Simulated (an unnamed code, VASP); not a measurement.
Na27I26Cl: VASP beside the unnamed code

```
CELL_PARAMETERS angstrom
0.00000 9.65597 9.65597
9.65597 0.00000 9.65597
9.65597 9.65597 0.00000
ATOMIC_POSITIONS crystal
Na 0.00000 0.00000 0.00000
Na 0.00000 0.00000 0.33333
Na 0.00000 0.00000 0.66667
Na 0.00000 0.33333 0.00000
Na 0.00000 0.33333 0.33333
Na 0.00000 0.33333 0.66667
Na 0.00000 0.66667 0.00000
Na 0.00000 0.66667 0.33333
Na 0.00000 0.66667 0.66667
Na 0.33333 0.00000 0.00000
Na 0.33333 0.00000 0.33333
Na 0.33333 0.00000 0.66667
Na 0.33333 0.33333 0.00000
Na 0.33333 0.33333 0.33333
Na 0.33333 0.33333 0.66667
Na 0.33333 0.66667 0.00000
Na 0.33333 0.66667 0.33333
Na 0.33333 0.66667 0.66667
Na 0.66667 0.00000 0.00000
Na 0.66667 0.00000 0.33333
Na 0.66667 0.00000 0.66667
Na 0.66667 0.33333 0.00000
Na 0.66667 0.33333 0.33333
Na 0.66667 0.33333 0.66667
Na 0.66667 0.66667 0.00000
Na 0.66667 0.66667 0.33333
Na 0.66667 0.66667 0.66667
Cl 0.16667 0.16667 0.16667
I 0.16667 0.16667 0.50000
I 0.16667 0.16667 0.83333
I 0.16667 0.50000 0.16667
I 0.16667 0.50000 0.50000
I 0.16667 0.50000 0.83333
I 0.16667 0.83333 0.16667
I 0.16667 0.83333 0.50000
I 0.16667 0.83333 0.83333
I 0.50000 0.16667 0.16667
I 0.50000 0.16667 0.50000
I 0.50000 0.16667 0.83333
I 0.50000 0.50000 0.16667
I 0.50000 0.50000 0.50000
I 0.50000 0.50000 0.83333
I 0.50000 0.83333 0.16667
I 0.50000 0.83333 0.50000
I 0.50000 0.83333 0.83333
I 0.83333 0.16667 0.16667
I 0.83333 0.16667 0.50000
I 0.83333 0.16667 0.83333
I 0.83333 0.50000 0.16667
I 0.83333 0.50000 0.50000
I 0.83333 0.50000 0.83333
I 0.83333 0.83333 0.16667
I 0.83333 0.83333 0.50000
I 0.83333 0.83333 0.83333
```

Alike in both runs: task electric field gradients; functional PBE; k mesh 2 × 2 × 2; occupations fermi-dirac, width 0.01 eV; no spin polarisation.

|  | VASP | unnamed code |
| --- | --- | --- |
| version | VASP 6.6.1 | unnamed code |
| potentials or method | VASP PAW PBE potentials, release 64 (Na_pv, Cl, I) | plane-wave PAW, scalar-relativistic |
| plane-wave cutoff (eV) | 520 | 420 |
| valence electrons in the cell | 378 | 692 |

The unnamed code gave:

* gap on the k mesh at the Fermi level (eV): 3.69
* pressure (GPa): 0.5
* rms of the force components (eV/Å): 0.046
* size of Vzz on the site where it differs most (V/Å²): 1.0

**Question.** What did VASP give for the same quantities?

**Answer.** gap on the k mesh at the Fermi level (eV): 3.68; pressure (GPa): 0.6; rms of the force components (eV/Å): 0.046; size of Vzz on the site where it differs most (V/Å²): 1.4.

Atom by atom the forces differ by 0.000 eV/Å (rms over components). VASP's potentials hold 378 valence electrons a cell and the unnamed code's 692, so a difference there can come from the potentials and not from the codes.

Spin-orbit coupling is off throughout.

Cost of the runs:

|  | VASP | unnamed code |
| --- | --- | --- |
| wall time | not given | 147 s |
| run on | 1 MPI rank | 4 threads |
| processor | AMD EPYC 7R13 (Zen 3) | Arm Neoverse N1 |
| GPUs | 1 NVIDIA H100 GPU | none |
| launch command | `mpirun -np 1 vasp_std > vasp.out` | `dft run input.yaml --threads 4 --pin off --max-ram 8192MiB --backend cpu --events-out ev --progress --plain --runs-dir out` |

Each time is that of a single run on a host shared with other jobs, which can slow it. A time includes anything else that the run computed. The unnamed code was a development build. These times show the scale of the cost.
